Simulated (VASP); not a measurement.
# Cs3Cu2O8 (R-3m) in VASP: single point with r2SCAN

Aim: the single point of Cs3Cu2O8 with r2SCAN.

Everything below comes from runs of VASP 6.6.1. Logs are shortened: lines on timing, memory, paths and dates and some standing lists are left out, and cuts for length are marked.

## 1. The cell of the first run

Symmetry: R-3m, No. 166, trigonal system. Conventional cell: a = 5.991 Å, b = 5.991 Å, c = 22.062 Å, α = 90.00°, β = 90.00°, γ = 120.00°. Within 3.9 Å of Cs (site symmetry -3m) lie 12 O at 2.87 to 3.46 Å and 6 Cu at 3.82 Å. Cs (site symmetry 3m) has 10 O at 2.79 to 3.06 Å and 3 Cu at 3.66 Å within 3.7 Å. Within 2.2 Å of Cu (site symmetry 3m) lie 4 O at 1.67 to 1.72 Å. Within 2.2 Å of O (site symmetry 3m) lie 1 Cu at 1.67 Å. O (site symmetry m) has 1 Cu at 1.72 Å within 2.3 Å.

## 2. Single point, r2SCAN

POSCAR reads:

```
Cs3Cu2O8
1.0
    5.9910758400      0.0000000000      0.0000000000
   -2.9955384200      5.1884249900      0.0000000000
   -2.9955384200      1.7294750000      7.3539425700
Cs Cu O
3 2 8
Direct
    0.0000000000      0.0000000000      0.0000000000
    0.7948000000      0.2052000000      0.3844000000
    0.2052000000      0.7948000000      0.6156000000
    0.5927000000      0.4073000000      0.7781000000
    0.4073000000      0.5927000000      0.2219000000
    0.6682000000      0.3318000000      0.0046000000
    0.3318000000      0.6682000000      0.9954000000
    0.7230000000      0.2770000000      0.6996000000
    0.7230000000      0.7464000000      0.6996000000
    0.2536000000      0.2770000000      0.6996000000
    0.2770000000      0.7230000000      0.3004000000
    0.7464000000      0.7230000000      0.3004000000
    0.2770000000      0.2536000000      0.3004000000
```

INCAR.step1 reads:

```
  PREC = Accurate
  ENCUT = 520
  ISMEAR = -5
  SIGMA = 0.1
  LREAL = False
  LASPH = True
  NELM = 100
  NBANDS = 60
  GGA = PE
  ALGO = Normal
  EDIFF = 1E-4
  LWAVE = True
  LCHARG = False
```

INCAR.step2 reads:

```
  PREC = Accurate
  ENCUT = 520
  EDIFF = 1E-6
  ISMEAR = -5
  SIGMA = 0.1
  LREAL = False
  LASPH = True
  NELM = 100
  ALGO = Normal
  ISIF = 2
  LWAVE = False
  LCHARG = False
  METAGGA = R2SCAN
  LMIXTAU = True
  NBANDS = 60
  ISTART = 1
```

KPOINTS reads:

```
Automatic mesh
0
Gamma
  5 5 5
```

Potentials or basis: VASP PAW PBE potentials, release 64 (Cs_sv, Cu, O).

Command:

```
cat potpaw_PBE.64/Cs_sv/POTCAR potpaw_PBE.64/Cu/POTCAR potpaw_PBE.64/O/POTCAR > POTCAR
cp INCAR.step1 INCAR
mpirun -np 1 vasp_std > vasp.out
cp INCAR.step2 INCAR
mpirun -np 1 vasp_std > vasp.out
```

OUTCAR:

```text
PREC = Accurate
   ENCUT = 520
   EDIFF = 1E-6
   ISMEAR = -5
   LREAL = False
   LASPH = True
   NELM = 100
   ISIF = 2
   METAGGA = R2SCAN
   ISTART = 1

 ion  position               nearest neighbor table
   1  0.000  0.000  0.000-
   2  0.795  0.205  0.384-
   3  0.205  0.795  0.616-
   4  0.593  0.407  0.778-   6 1.67  10 1.72   8 1.72   9 1.72
   5  0.407  0.593  0.222-   7 1.67  12 1.72  11 1.72  13 1.72
   6  0.668  0.332  0.005-   4 1.67
   7  0.332  0.668  0.995-   5 1.67
   8  0.723  0.277  0.700-   4 1.72
   9  0.723  0.746  0.700-   4 1.72
  10  0.254  0.277  0.700-   4 1.72
  11  0.277  0.723  0.300-   5 1.72
  12  0.746  0.723  0.300-   5 1.72
  13  0.277  0.254  0.300-   5 1.72

  LATTYP: Found a trigonal (rhomboedric) cell.
 ALAT       =     8.1267955262
 COS(alpha) =     0.7282677737

  Lattice vectors:

 A1 = (  -2.9955384200,   1.7294750000,   7.3539425700)
 A2 = (   0.0000000000,  -3.4589499900,   7.3539425700)
 A3 = (   2.9955374200,   1.7294750000,   7.3539425700)

Analysis of symmetry for initial positions (statically):
=====================================================================
 Subroutine PRICEL returns:
 Original cell was already a primitive cell.

 Routine SETGRP: Setting up the symmetry group for a
 trigonal (rhombohedral) supercell.

 Subroutine GETGRP returns: Found 12 space group operations
 (whereof 12 operations were pure point group operations)
 out of a pool of 12 trial point group operations.

The static configuration has the point symmetry D_3d.

Analysis of symmetry for dynamics (positions and initial velocities):
=====================================================================
 Subroutine PRICEL returns:
 Original cell was already a primitive cell.

 Routine SETGRP: Setting up the symmetry group for a
 trigonal (rhombohedral) supercell.

 Subroutine GETGRP returns: Found 12 space group operations
 (whereof 12 operations were pure point group operations)
 out of a pool of 12 trial point group operations.

The dynamic configuration has the point symmetry D_3d.

 Subroutine INISYM returns: Found 12 space group operations
 (whereof 12 operations are pure point group operations),
 and found     1 'primitive' translations

----------------------------------------------------------------------------------------

                                     Primitive cell

  volume of cell :     228.5918

  direct lattice vectors                    reciprocal lattice vectors
     5.991075840  0.000000000  0.000000000     0.166914929  0.096368375  0.045327168
    -2.995538420  5.188424990  0.000000000     0.000000000  0.192736717 -0.045327160
    -2.995538420  1.729475000  7.353942570     0.000000000  0.000000000  0.135981481

  length of vectors
     5.991075840  5.991077057  8.126795526     0.197994973  0.197994933  0.135981481

  position of ions in fractional coordinates (direct lattice)
     0.000000000  0.000000000  0.000000000
     0.794800000  0.205200000  0.384400000
     0.205200000  0.794800000  0.615600000
     0.592700000  0.407300000  0.778100000
     0.407300000  0.592700000  0.221900000
     0.668200000  0.331800000  0.004600000
     0.331800000  0.668200000  0.995400000
     0.723000000  0.277000000  0.699600000
     0.723000000  0.746400000  0.699600000
     0.253600000  0.277000000  0.699600000
     0.277000000  0.723000000  0.300400000
     0.746400000  0.723000000  0.300400000
     0.277000000  0.253600000  0.300400000

  ion indices of the primitive-cell ions
   primitive index   ion index
                 1           1
                 2           2
                 3           3
                 4           4
                 5           5
                 6           6
                 7           7
                 8           8
                 9           9
                10          10
                11          11
                12          12
                13          13

----------------------------------------------------------------------------------------

 KPOINTS: Automatic mesh

Automatic generation of k-mesh.
 Grid dimensions read from file:
 generate k-points for:    5    5    5

 Generating k-lattice:

  Cartesian coordinates                     Fractional coordinates (reciprocal lattice)
     0.033382986  0.019273675  0.009065434     0.200000000  0.000000000  0.000000000
     0.000000000  0.038547343 -0.009065432     0.000000000  0.200000000 -0.000000000
     0.000000000  0.000000000  0.027196296     0.000000000  0.000000000  0.200000000

  Length of vectors
     0.039598995  0.039598987  0.027196296

  Shift w.r.t. Gamma in fractional coordinates (k-lattice)
     0.000000000  0.000000000  0.000000000

 TETIRR: Found     65 inequivalent tetrahedra from      750

 Subroutine IBZKPT returns following result:
 ===========================================

 Found     19 irreducible k-points:

 Following reciprocal coordinates:
            Coordinates               Weight
  0.000000  0.000000  0.000000      1.000000
  0.200000  0.000000 -0.000000      6.000000
  0.400000 -0.000000  0.000000      6.000000
  0.200000  0.200000  0.000000      6.000000
  0.400000  0.200000  0.000000     12.000000
 -0.400000  0.200000 -0.000000     12.000000
[... 11 lines left out ...]
  0.000000  0.000000  0.400000      2.000000
  0.200000  0.000000  0.400000      6.000000
   k-points           NKPTS =     19   k-points in BZ     NKDIM =     19   number of bands    NBANDS=     60
   number of dos      NEDOS =    301   number of ions     NIONS =     13
   total plane-waves  NPLWV = 138240
   dimension x,y,z NGX =    48 NGY =   48 NGZ =   60
   dimension x,y,z NGXF=    96 NGYF=   96 NGZF=  120
   ions per type =               3   2   8
   NGX,Y,Z   is equivalent  to a cutoff of  13.32, 13.32, 12.27 a.u.
   NGXF,Y,Z  is equivalent  to a cutoff of  26.64, 26.64, 24.55 a.u.
 SYSTEM =  unknown system
   PREC   = accura    normal or accurate (medium, high low for compatibility)
   ISTART =      1    job   : 0-new  1-cont  2-samecut
   ICHARG =      0    charge: 1-file 2-atom 10-const
   ISPIN  =      1    spin polarized calculation?
   LNONCOLLINEAR =      F non collinear calculations
   LSORBIT =      F    spin-orbit coupling
   LASPH  =      T    aspherical Exc in radial PAW
   ENCUT  =  520.0 eV  38.22 Ry    6.18 a.u.  11.14 11.14 15.11*2*pi/ulx,y,z
   NELM   =    100;   NELMIN=  2; NELMDL=  0     # of ELM steps
   EDIFF  = 0.1E-05   stopping-criterion for ELM
   LREAL  =      F    real-space projection
   EDIFFG = 0.1E-04   stopping-criterion for IOM
   NSW    =      0    number of steps for IOM
   IBRION =     -1    ionic relax: 0-MD 1-quasi-New 2-CG
   NFREE  =      0    steps in history (QN), initial steepest desc. (CG)
   ISIF   =      2    stress and relaxation
   ISYM   =      2    0-nonsym 1-usesym 2-fastsym
   POTIM  = 0.5000    time-step for ionic-motion
   TEBEG  =    0.0;   TEEND  =   0.0 temperature during run
   PSTRESS=    0.0 pullay stress
   NELECT =      97.0000    total number of electrons
   NUPDOWN=      -1.0000    fix difference up-down
   EMIN   =  10.00;   EMAX   =-10.00  energy-range for DOS
   EFERMI =   0.00;   METHOD = LEGACY
   ISMEAR =    -5;   SIGMA  =   0.10  broadening in eV -4-tet -1-fermi 0-gaus
   EFERMI_NEDOS =   21; number of points for ismear=-14 and -15
   IALGO  =     38    algorithm
   IMIX   =      4    mixing-type and parameters
     AMIX     =   0.40;   BMIX     =  1.00
     AMIX_MAG =   1.60;   BMIX_MAG =  1.00
  volume/ion in A,a.u.               =      17.58       118.66
  Fermi-wavevector in a.u.,A,eV,Ry     =   1.230208  2.324756 20.591216  1.513412
  Thomas-Fermi vector in A             =   2.365065
   LORBIT       =      0    0 simple, 1 ext, 2 COOP (PROOUT), +10 PAW based schemes
   METAGGA = R2SCAN    functional components
   LHFCALC =     F    Hartree Fock is set to
   AEXX    =    0.0000 exact exchange contribution
   IVDW    =     0    specifies the selected vdW correction
   LEPSILON=     F    determine dielectric tensor
   LRPA    =     F    only Hartree local field effects (RPA)
 non-spin polarized calculation
 Fermi weights with tetrahedron method with Bloechl corrections
  energy-cutoff  :      520.00
  volume of cell :      228.59
 maximum number of plane-waves:      6173
 NGX is ok and might be reduce to    48

 number of electron      97.0000003 magnetization

 Free energy of the ion-electron system (eV)
  ---------------------------------------------------
  ext. energy  EPLUGINS =         0.00000000
  ---------------------------------------------------
  free energy    TOTEN  =      -146.31502661 eV

  energy without entropy =     -146.31502661  energy(sigma->0) =     -146.31502661

 E-fermi :   0.0238     XC(G=0): -10.0000

 val. band max:        0.0225941165   @ k =   0.2000  -0.4000   0.2000
 cond. band min:       0.0265542149   @ k =   0.4000  -0.4000   0.2000
 fundamental gap:      0.0039600984
 Fermi energy:         0.0238237888

 k-point     1 :       0.0000    0.0000    0.0000
  band No.  band energies     occupation
      1     -19.7468      2.00000
      2     -19.1954      2.00000
      3     -19.1071      2.00000
      4     -18.3398      2.00000
      5     -18.1162      2.00000
      6     -17.8418      2.00000
[... 52 lines left out ...]
     59       9.1599      0.00000
     60       9.1730      0.00000

 k-point     2 :       0.2000    0.0000   -0.0000
  band No.  band energies     occupation
      1     -19.6778      2.00000
      2     -19.2143      2.00000
      3     -19.1108      2.00000
      4     -18.3309      2.00000
      5     -18.1827      2.00000
      6     -17.8610      2.00000
[... 1060 lines left out ...]
     59       8.5113      0.00000
     60       8.5113      0.00000

 k-point    19 :       0.2000    0.0000    0.4000
  band No.  band energies     occupation
      1     -19.5777      2.00000
      2     -19.3266      2.00000
      3     -19.1439      2.00000
      4     -18.3240      2.00000
      5     -18.2181      2.00000
      6     -17.8326      2.00000
[... 52 lines left out ...]
     59       8.8183      0.00000
     60       8.9174      0.00000

------------------------ aborting loop because EDIFF is reached ----------------------------------------

  FORCE on cell =-STRESS in cart. coord.  units (eV):
  Direction    XX          YY          ZZ          XY          YZ          ZX
  --------------------------------------------------------------------------------------
  -------------------------------------------------------------------------------------
  Total        2.1808220      2.1808230      8.2835524     -0.0000002      0.0000000     -0.0000004
  in kB       15.2851680     15.2851746     58.0586072     -0.0000015      0.0000000     -0.0000026
  external PRESSURE =      29.5429832 kB  Pullay stress =       0.0000000 kB

 VOLUME and BASIS-vectors are now :
 -----------------------------------------------------------------------------
  energy-cutoff  :      520.00
  volume of cell :      228.59
      direct lattice vectors                 reciprocal lattice vectors
     5.991075840  0.000000000  0.000000000     0.166914929  0.096368375  0.045327168
    -2.995538420  5.188424990  0.000000000     0.000000000  0.192736717 -0.045327160
    -2.995538420  1.729475000  7.353942570     0.000000000  0.000000000  0.135981481

 POSITION                                       TOTAL-FORCE (eV/Angst)
 -----------------------------------------------------------------------------------
      0.00000      0.00000      0.00000        -0.000000     -0.000000     -0.000000
      2.99554      1.72947      2.82686         0.000000     -0.000000     -0.098088
     -2.99554      5.18842      4.52709        -0.000000      0.000000      0.098088
     -0.00000      3.45895      5.72210         0.000000     -0.000000     -1.121674
     -0.00000      3.45895      1.63184        -0.000000      0.000000      1.121674
      2.99554      1.72947      0.03383        -0.000000      0.000000      0.845516
     -2.99554      5.18842      7.32011         0.000000     -0.000000     -0.845516
      1.40611      2.64713      5.14482        -0.296531      0.171202      0.047110
     -0.00000      5.08258      5.14482         0.000000     -0.342405      0.047110
     -1.40611      2.64713      5.14482         0.296531      0.171202      0.047110
     -1.40611      4.27077      2.20912         0.296531     -0.171202     -0.047110
      1.40610      4.27077      2.20912        -0.296531     -0.171202     -0.047110
     -0.00000      1.83532      2.20912        -0.000000      0.342405     -0.047110
 -----------------------------------------------------------------------------------
    total drift:                                0.000000     -0.000000      0.000000

  FREE ENERGIE OF THE ION-ELECTRON SYSTEM (eV)
  ---------------------------------------------------
  free  energy   TOTEN  =      -146.3150266104 eV

  energy  without entropy=     -146.3150266104  energy(sigma->0) =     -146.31502661
```

It took 20 min on 1 thread of Intel Xeon Platinum 8488C (Sapphire Rapids), shared host; peak memory 0.53 GiB.

What came out:

```yaml
Free_energy: -146.3150 eV
Pressure: 3.0 GPa
Largest_force: 1.122 eV/Å
Band_gap_on_the_k_mesh: zero (an odd number of electrons rules out a gap without spin polarisation)
```

Forces on the atoms (eV/Å):
```
Cs   0.000  0.000  0.000
Cs   0.000  0.000 -0.098
Cs   0.000  0.000  0.098
Cu   0.000  0.000 -1.122
Cu   0.000  0.000  1.122
O    0.000  0.000  0.846
O    0.000  0.000 -0.846
O   -0.297  0.171  0.047
O    0.000 -0.342  0.047
O    0.297  0.171  0.047
O    0.297 -0.171 -0.047
O   -0.297 -0.171 -0.047
O    0.000  0.342 -0.047
```

Levels at points of the mesh, in eV from the Fermi level:
| k point | band 46 | band 47 | band 48 | band 49 | band 50 | band 51 |
| --- | --- | --- | --- | --- | --- | --- |
| (0.00, 0.00, 0.00) | -0.65 | -0.49 | -0.49 | 0.29 | 0.29 | 0.38 |

Caveat: the PAW data sets were made with another functional, which shifts forces and pressure a little; spin-orbit coupling is left out, which moves the levels of the heavy elements; an odd number of electrons without spin polarisation forces a metal; a magnetic or distorted state may lie lower; semilocal functionals often make such compounds metallic where correlation or magnetic order opens a gap, which also shifts bond lengths; tetrahedron occupations give inexact forces and stress in metals.
